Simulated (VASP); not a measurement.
A run of VASP 6.6.1 is set up as follows.

The input INCAR:

```
PREC = Accurate ; ENCUT = 520
EDIFF = 1E-6 ; ISMEAR = 0
SIGMA = 0.1 ; LREAL = F
LASPH = T ; NELM = 100
ALGO = Normal ; ISIF = 2
LWAVE = F ; LCHARG = F
GGA = PE ; NBANDS = 7
```

KPOINTS

```
Automatic mesh
0
Gamma
  15 15 14
```

File POSCAR:

```
Mg
1.0
    3.1095366226      0.0000000000      0.0000000000
   -1.5547683114      2.6929377092      0.0000000000
    0.0000000000      0.0000000000      3.0582957521
Mg
1
Direct
    0.0000000000      0.0000000000      0.0000000000
```

Potentials or basis: VASP PAW PBE potentials, release 64 (Mg).

Run with:

```console
$ cat potpaw_PBE.64/Mg/POTCAR > POTCAR
$ mpirun -np 1 vasp_std > vasp.out
```

Question: What does it give for the pressure?

Answer: -0.1 GPa.

Question: Estimate the band gap on the k mesh.

Answer: Zero (bands 1 and 2 overlap by 5.24 eV).

Stress tensor (GPa, compression positive):
```
-0.50  0.00  0.00
 0.00 -0.50  0.00
 0.00  0.00  0.58
```

Caveat: the cell differs from its parent crystal (strained).

Timing: the PBE single point behind this took 13 s (wall time) on one MPI rank of Intel Xeon Platinum 8259CL (Skylake/Cascade Lake). The host was shared, so the time is rough.
